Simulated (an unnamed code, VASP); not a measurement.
**CaF2 in VASP and in the unnamed code**

The input INCAR:

```
PREC = Accurate
ENCUT = 600
EDIFF = 1E-6
ISMEAR = 0
SIGMA = 0.01
LREAL = False
LASPH = True
NELM = 120
ALGO = Normal
ISIF = 2
LWAVE = False
LCHARG = False
GGA = PS
NBANDS = 19
GGA_COMPAT = False
```

File KPOINTS:

```
regular mesh
0
Gamma
  5 5 5
```

The input POSCAR:

```
CaF2
1.0
    0.0000000000      2.7310000000      2.7310000000
    2.7310000000      0.0000000000      2.7310000000
    2.7310000000      2.7310000000      0.0000000000
Ca F
1 2
Direct
    0.0000000000      0.0000000000      0.0000000000
    0.2500000000      0.2500000000      0.2500000000
    0.7536616624      0.7463383376      0.7536616624
```

Input for the unnamed code:

```yaml
crystal:
  lattice:
    - [0.0, 2.731, 2.731]
    - [2.731, 0.0, 2.731]
    - [2.731, 2.731, 0.0]
  atoms:
    - { symbol: Ca, position: [0.0, 0.0, 0.0] }
    - { symbol: F, position: [0.25, 0.25, 0.25] }
    - { symbol: F, position: [0.7536616623947272, 0.7463383376052728, 0.7536616623947272] }
basis:
  ecutwfc: 421.77648681281397
kpoints:
  mp_grid:
    grid: [5, 5, 5]
hamiltonian:
  xc: pbesol
scf:
  occupations:
    method: fixed
output:
  forces: true
```

Alike in both runs: task single point; functional PBEsol; k mesh 5 × 5 × 5; no spin polarisation.

```csv
,VASP,unnamed code
version,VASP 6.6.1,unnamed code
potentials or method,"VASP PAW PBE potentials, release 64 (Ca_sv, F), cutoff 600 eV","plane waves, PAW"
occupations,"gaussian, width 0.01 eV",fixed
valence electrons in the cell,24,24
```

VASP gave:

```
rms of the force components (eV/Å) : 0.036
```

Q: Estimate the unnamed code's values.

A: rms of the force components (eV/Å): 0.035.

VASP's potentials were made for PBE, not for PBEsol. Atom by atom the forces differ by 0.001 eV/Å (rms over components).
